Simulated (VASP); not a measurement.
Input of a VASP 6.6.1 run:

File INCAR:

```
ALGO = Normal
EDIFF = 1E-6
ENCUT = 520
GGA = PE
ISIF = 2
ISMEAR = 0
LASPH = True
LCHARG = False
LREAL = Auto
LWAVE = False
NBANDS = 50
NELM = 100
PREC = Accurate
SIGMA = 0.05
```

KPOINTS

```
k-points
0
Gamma
  1 1 6
```

File POSCAR:

```
B2As2H
1.0
   23.5000000000      0.0000000000      0.0000000000
    0.0000000000      9.3000000000      0.0000000000
    0.0000000000      0.0000000000      5.8763836339
B As H
8 8 4
Direct
    0.7524173396      0.5000000000      0.3327323438
    0.6081565137      0.5000000000      0.3350731934
    0.6796147418      0.5000000000      0.8365488620
    0.4641462569      0.5000000000      0.3359562635
    0.5358537431      0.5000000000      0.8359562635
    0.3203852582      0.5000000000      0.3365488620
    0.3918434863      0.5000000000      0.8350731934
    0.2475826604      0.5000000000      0.8327323438
    0.6802191533      0.5000000000      0.1702846407
    0.7488952456      0.5000000000      0.6575618678
    0.5359968395      0.5000000000      0.1688475959
    0.6078620313      0.5000000000      0.6683739253
    0.3921379687      0.5000000000      0.1683739253
    0.4640031605      0.5000000000      0.6688475959
    0.2511047544      0.5000000000      0.1575618678
    0.3197808467      0.5000000000      0.6702846407
    0.7969821414      0.5000000000      0.2352267000
    0.2030178586      0.5000000000      0.7352267000
    0.8039302970      0.5000000000      0.7875442030
    0.1960697030      0.5000000000      0.2875442030
```

Potentials or basis: VASP PAW PBE potentials, release 64 (B, As, H).

The run is started by

```bash
$ cat potpaw_PBE.64/B/POTCAR potpaw_PBE.64/As/POTCAR potpaw_PBE.64/H/POTCAR > POTCAR
$ mpirun -np 1 vasp_std > vasp.out
```

Problem. Predict the largest force.

Solution. 0.092 eV/Å.

Problem. What does it give for the band gap on the k mesh?

Solution. 0.85 eV.

Forces in eV/Å, atoms in the order of the input:
```
B    0.076  0.000 -0.052
B    0.001  0.000  0.003
B   -0.005  0.000  0.000
B    0.002  0.000 -0.001
B   -0.002  0.000 -0.001
B    0.005  0.000  0.000
B   -0.001  0.000  0.003
B   -0.076  0.000 -0.052
As   0.000  0.000  0.007
As  -0.036  0.000 -0.015
As   0.004  0.000  0.009
As  -0.008  0.000  0.001
As   0.008  0.000  0.001
As  -0.004  0.000  0.009
As   0.036  0.000 -0.015
As   0.000  0.000  0.007
H   -0.013  0.000  0.004
H    0.013  0.000  0.004
H    0.079  0.000  0.044
H   -0.079  0.000  0.044
```

The PBE single point behind this (20 atoms in its input) took 8.1 min of wall time on one MPI rank of Intel Xeon Platinum 8488C (Sapphire Rapids). The host was shared, so the time is rough.
